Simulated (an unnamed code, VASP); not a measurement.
# NaTl in VASP and in the unnamed code

```
Na Tl
1.0
     0.00000    3.69795    3.73530
     3.69795    0.00000    3.73530
     3.69795    3.69795    0.00000
Na Tl
2 2
Direct
  0.50000 0.50000 0.50000
  0.75000 0.75000 0.75000
  0.00000 0.00000 0.00000
  0.25000 0.25000 0.25000
```

Change from the starting cell: equal xx and yy strain of -1 %.

Alike in both runs: task single point; functional PBEsol; k mesh 10 × 10 × 10; occupations fermi-dirac, width 0.05 eV; no spin polarisation.

|  | VASP | unnamed code |
| --- | --- | --- |
| version | VASP 6.6.1 | unnamed code |
| potentials or method | VASP PAW PBE potentials, release 64 (Na_pv, Tl_d), cutoff 520 eV | all-electron LAPW, scalar-relativistic |

```tsv
	VASP	unnamed code	unnamed code less VASP
pressure (GPa)	0.6	0.6	+0.01
```

VASP's potentials were made for PBE, not for PBEsol. The unnamed code ran all-electron here, and VASP with PAW potentials.

Spin-orbit coupling is off throughout.

Cost of the runs:

- unnamed code: 59 s of wall time on 1 thread of an Intel Xeon 6975P-C (Granite Rapids), started by `dft run input.yaml --threads 1 --pin off --max-ram 4096MiB --backend cpu --events-out ev --progress --plain --runs-dir out`.

Each run was timed once on a shared host, so it is rough. A time includes anything else that the run computed. The unnamed code was a development build.
